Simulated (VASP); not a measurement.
Set up this calculation in VASP 6.6.1, as the native input.

| Quantity | Value |
| --- | --- |
| Task | single point |
| Functional | r2SCAN |
| Potentials or basis | VASP PAW PBE potentials, release 64 (Ni, O) |
| Cutoff | 660 eV |
| k mesh | 10 × 10 × 10 |
| Occupations | fermi-dirac, width 0.018 eV |
| Spin | collinear spin, ferromagnetic start |
| Starting moments | [2.0, 0.0] μB |
| Hubbard terms | Ni d U = 2.86 eV |
| Dipole correction | no |
| Further INCAR settings | ALGO = Normal; EDIFF = 1e-06; NBANDS = 19 |

The system is NiO.

```
CELL_PARAMETERS angstrom
0.00000 2.06890 2.06890
2.06890 0.00000 2.06890
2.06890 2.06890 0.00000
ATOMIC_POSITIONS crystal
Ni 0.00000 0.00000 0.00000
O 0.50000 0.50000 0.50000
```

These files were run (other wordings do the same):

POSCAR

```
NiO
1.0
    0.0000000000      2.0688957400      2.0688957400
    2.0688957400      0.0000000000      2.0688957400
    2.0688957400      2.0688957400      0.0000000000
Ni O
1 1
Direct
    0.0000000000      0.0000000000      0.0000000000
    0.5000000000      0.5000000000      0.5000000000
```

INCAR.step1

```
  PREC = Accurate
  ENCUT = 660
  ISMEAR = -1
  SIGMA = 0.018
  LREAL = False
  LASPH = True
  NELM = 200
  ISPIN = 2
  MAGMOM = 2 0
  LMAXMIX = 4
  LDAU = True
  LDAUTYPE = 2
  LDAUL = 2 -1
  LDAUU = 2.86 0
  LDAUJ = 0 0
  NBANDS = 19
  GGA = PE
  ALGO = Normal
  EDIFF = 1E-5
  LWAVE = True
  LCHARG = False
  GGA_COMPAT = False
```

INCAR.step2

```
  PREC = Accurate
  ENCUT = 660
  EDIFF = 1E-6
  ISMEAR = -1
  SIGMA = 0.018
  LREAL = False
  LASPH = True
  NELM = 200
  ALGO = Normal
  ISIF = 2
  LWAVE = False
  LCHARG = False
  ISPIN = 2
  MAGMOM = 2 0
  LORBIT = 11
  LMAXMIX = 4
  LDAU = True
  LDAUTYPE = 2
  LDAUL = 2 -1
  LDAUU = 2.86 0
  LDAUJ = 0 0
  LDAUPRINT = 1
  METAGGA = R2SCAN
  LMIXTAU = True
  NBANDS = 19
  ISTART = 1
  GGA_COMPAT = False
```

KPOINTS

```
Automatic mesh
0
Gamma
  10 10 10
```

Potentials or basis: VASP PAW PBE potentials, release 64 (Ni, O).

Run with:

```sh
$ cat potpaw_PBE.64/Ni/POTCAR potpaw_PBE.64/O/POTCAR > POTCAR
$ cp INCAR.step1 INCAR
$ mpirun -np 1 vasp_std > vasp.out
$ cp INCAR.step2 INCAR
$ mpirun -np 1 vasp_std > vasp.out
```

Results of the run:

- Pressure: 6.2 GPa
- Band gap on the k mesh: 2.18 eV (least direct gap 3.04 eV)
- Net moment: 2.00 μB per cell
- Site moments: Ni +1.78; O +0.21 μB
- Valence electrons inside the program's atomic spheres: Ni 8.99; O 5.08

Caveat: the cell stands under pressure; the PAW data sets were made with another functional, which shifts forces and pressure a little; a cell with one magnetic atom can't hold antiferromagnetic order, which such compounds often take.

It took 7.1 min on 1 thread of Intel(R) Xeon(R) Processor (Emerald Rapids), with other jobs on the host, peak memory 0.21 GiB.
